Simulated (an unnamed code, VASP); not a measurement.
## Two plane-wave programs on ScI2Cl

```
Sc I Cl
1.0
     4.33239    0.00000    0.00000
    -2.16620    3.75196    0.00000
     0.00000    0.00000   11.01116
Sc I Cl
1 2 1
Cartesian
  0.0000 0.0000 5.5056
  0.0000 0.0000 2.8618
  0.0000 0.0000 8.1493
  0.0000 0.0000 0.0000
```

Alike in both runs: functional PBE; k mesh 12 × 12 × 4; occupations gaussian, width 0.1 eV; no spin polarisation.

The unnamed code relaxed the structure, and its values are those at the end. VASP's run is a single point on that final structure, the one shown.

|  | VASP | unnamed code |
| --- | --- | --- |
| version | VASP 6.6.1 | unnamed code |
| potentials or method | VASP PAW PBE potentials, release 64 (Sc_sv, I, Cl) | scalar-relativistic, plane waves, PAW |
| plane-wave cutoff (eV) | 520 | 420 |
| valence electrons in the cell | 32 | 52 |

|  | VASP | unnamed code | unnamed code less VASP |
| --- | --- | --- | --- |
| gap on the k mesh at the Fermi level (eV) | none | none | - |
| pressure (GPa) | 0.0 | 0.0 | +0.01 |
| rms of the force components (eV/Å) | 0.011 | 0.002 | -0.0088 |

A gap of «none» marks a metal or a gap that the smearing closes. With one functional, cell and mesh, what is left measures potentials, basis and numerics. VASP's potentials hold 32 valence electrons a cell and the unnamed code's 52, so a difference there can come from the potentials and not from the codes.

Spin-orbit coupling is off throughout.

Cost of the runs:

- unnamed code: 84 s of wall time on 1 thread of an Arm Neoverse V1, started by `dft run input.yaml --threads 1 --pin off --max-ram 2048MiB --backend cpu --events-out ev --progress --plain --runs-dir out`.

Each run was timed once on a host shared with other jobs, which can slow it. The unnamed code's time covers its whole relaxation, of 4 steps. The unnamed code was a development build. These times show the scale of the cost.
